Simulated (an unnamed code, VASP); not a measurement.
## CaF2: VASP beside the unnamed code

Contents of POSCAR:

```
CaF2
1.0
    0.0000000000      2.7195928860      2.7195928860
    2.7195928860      0.0000000000      2.7195928860
    2.7195928860      2.7195928860      0.0000000000
Ca F
1 2
Direct
    0.0000000000      0.0000000000      0.0000000000
    0.2500000000      0.2500000000      0.2500000000
    0.7500000000      0.7500000000      0.7500000000
```

File INCAR.step1:

```
  PREC = Accurate
  ENCUT = 520
  EDIFF = 1E-5
  ISMEAR = 0
  SIGMA = 0.01
  LREAL = False
  LASPH = True
  NELM = 120
  ALGO = Normal
  ISIF = 2
  LWAVE = True
  LCHARG = False
  NBANDS = 19
  GGA = PE
  GGA_COMPAT = False
```

File INCAR.step2:

```
  PREC = Accurate
  ENCUT = 520
  EDIFF = 1E-6
  ISMEAR = 0
  SIGMA = 0.01
  LREAL = False
  LASPH = True
  NELM = 120
  ALGO = Normal
  ISIF = 2
  LWAVE = False
  LCHARG = False
  GGA = PE
  LHFCALC = True
  HFSCREEN = 0.2079
  PRECFOCK = Normal
  NBANDS = 19
  ISTART = 1
  GGA_COMPAT = False
```

Contents of KPOINTS:

```
regular mesh
0
Gamma
  6 6 6
```

Input for the unnamed code:

```yaml
crystal:
  lattice:
    - [0.0, 2.719592886, 2.719592886]
    - [2.719592886, 0.0, 2.719592886]
    - [2.719592886, 2.719592886, 0.0]
  atoms:
    - { symbol: Ca, position: [0.0, 0.0, 0.0] }
    - { symbol: F, position: [0.25, 0.25, 0.25] }
    - { symbol: F, position: [0.75, 0.75, 0.75] }
kpoints:
  mp_grid: { grid: [6, 6, 6] }
  band_path:
    path:
      - [0.0, 0.0, 0.0]
      - [0.5, 0.0, 0.5]
      - [0.625, 0.25, 0.625]
      - [0.375, 0.375, 0.75]
      - [0.5, 0.5, 0.5]
      - [0.5, 0.25, 0.75]
      - [0.0, 0.5, 0.5]
    npoints: 1
hamiltonian:
  xc: hse06
scf:
  occupations: { method: fixed }
  n_extra_bands: 4
output:
  forces: true
  stress: true
  eigenvalues: true
```

Alike in both runs: task single point; functional HSE06; k mesh 6 × 6 × 6; no spin polarisation.

|  | VASP | unnamed code |
| --- | --- | --- |
| version | VASP 6.6.1 | unnamed code |
| potentials or method | VASP PAW PBE potentials, release 64 (Ca_sv, F) | plane waves, PAW |
| plane-wave cutoff (eV) | 520 | 420 |
| occupations | gaussian, width 0.01 eV | fixed |
| valence electrons in the cell | 24 | 24 |

The unnamed code gave:

* gap on the k mesh at the Fermi level (eV): 9.45
* pressure (GPa): 1.4

Question: What did VASP give for the same quantities?

Answer: gap on the k mesh at the Fermi level (eV): 9.42; pressure (GPa): 1.8.

The unnamed code's warnings: stress exchange threshold loose, stress scf threshold loose.

Cost of the runs:

|  | VASP | unnamed code |
| --- | --- | --- |
| wall time | not given | 27 s |
| run on | 1 core | 2 threads |
| processor | Intel Xeon Platinum 8259CL (Skylake/Cascade Lake) | Intel Xeon Platinum 8488C (Sapphire Rapids) |
| launch command | `mpirun -np 1 vasp_std > vasp.out` | `dft run input.yaml --threads 2 --pin off --max-ram 4608MiB --backend cpu --events-out ev --progress --plain --runs-dir out` |

Each time is that of a single run on a host shared with other jobs, which can slow it. A run may also have computed things that aren't shown. The unnamed code was a development build.
